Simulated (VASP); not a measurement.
Wanted: the native input for a VASP 6.6.1 run.

```yaml
Task: single point
Functional: PBE
Dispersion: D3(BJ)
Potentials_or_basis: VASP PAW PBE potentials, release 64 (Mo_sv, Se)
Cutoff: 400 eV
k_mesh: 1 × 1 × 1
Occupations: fermi-dirac, width 0.02 eV
Spin: no spin polarisation
Dipole_correction: no
Further_INCAR_settings: ALGO = Normal; EDIFF = 1e-06; NBANDS = 136; NELMDL = -8
```

The structure of MoSe2 lies in POSCAR:

```
MoSe2
1.0
    9.9600000000      0.0000000000      0.0000000000
   -4.9800000000      8.6256130000      0.0000000000
    0.0000000000      0.0000000000     15.1500000000
Mo Se
9 18
Direct
    0.0014873716      0.0069908075      0.1705214521
   -0.0042460066      0.3251826856      0.1695973597
    0.0020425030      0.6662135201      0.1684488449
    0.3263509173     -0.0059126233      0.1654389439
    0.3525039267      0.3425379738      0.1664422442
    0.3301319133      0.6561272805      0.1752673267
    0.6629708999      0.0056807557      0.1833795380
    0.6750974106      0.3509779537      0.1564092409
    0.6566568967      0.6645788537      0.1756765677
    0.2266045451      0.1045143110      0.2788316832
    0.2118458872      0.0992741038      0.0503234323
    0.2156420354      0.4317258379      0.2755247525
    0.2291703577      0.4661117998      0.0559009901
    0.2089443600      0.7800373144      0.2847920792
    0.2457107811      0.7751565019      0.0634785479
    0.5556296021      0.1079459512      0.2769768977
    0.5679857541      0.1011522312      0.0628778878
    0.5532759985      0.4326764950      0.2732343234
    0.5582701741      0.4472029988      0.0528382838
    0.5464071564      0.7744608992      0.2885544554
    0.5593924974      0.7899496534      0.0797821782
    0.8874852476      0.1031231056      0.2830627063
    0.8858186268      0.1126412697      0.0623366337
    0.8760654547      0.4384963712      0.2716567657
    0.8932377577      0.4503911780      0.0467128713
    0.8965916847      0.7774403976      0.2795313531
    0.8782848399      0.7926740975      0.0711881188
```

These files were run (other wordings do the same):

INCAR

```
ALGO = Normal
EDIFF = 1E-6
ENCUT = 400
GGA = PE
GGA_COMPAT = F
ISIF = 2
ISMEAR = -1
IVDW = 12
LASPH = T
LCHARG = F
LREAL = F
LWAVE = F
NBANDS = 136
NELM = 120
NELMDL = -8
PREC = Accurate
SIGMA = 0.02
```

KPOINTS

```
k-points
0
Gamma
  1 1 1
```

Potentials or basis: VASP PAW PBE potentials, release 64 (Mo_sv, Se).

Launch:

```bash
$ cat potpaw_PBE.64/Mo_sv/POTCAR potpaw_PBE.64/Se/POTCAR > POTCAR
$ mpirun -np 1 vasp_gam > vasp.out
```

Results of the run:

```yaml
Largest_force: 3.956 eV/Å
Dispersion_energy_per_atom: -0.342 eV
```

Caveat: the k points lie up to 0.73 Å⁻¹ apart.

Wall time 5.2 min on 1 thread of Intel(R) Xeon(R) 6975P-C (Granite Rapids), on a shared host, peak memory 0.92 GiB.
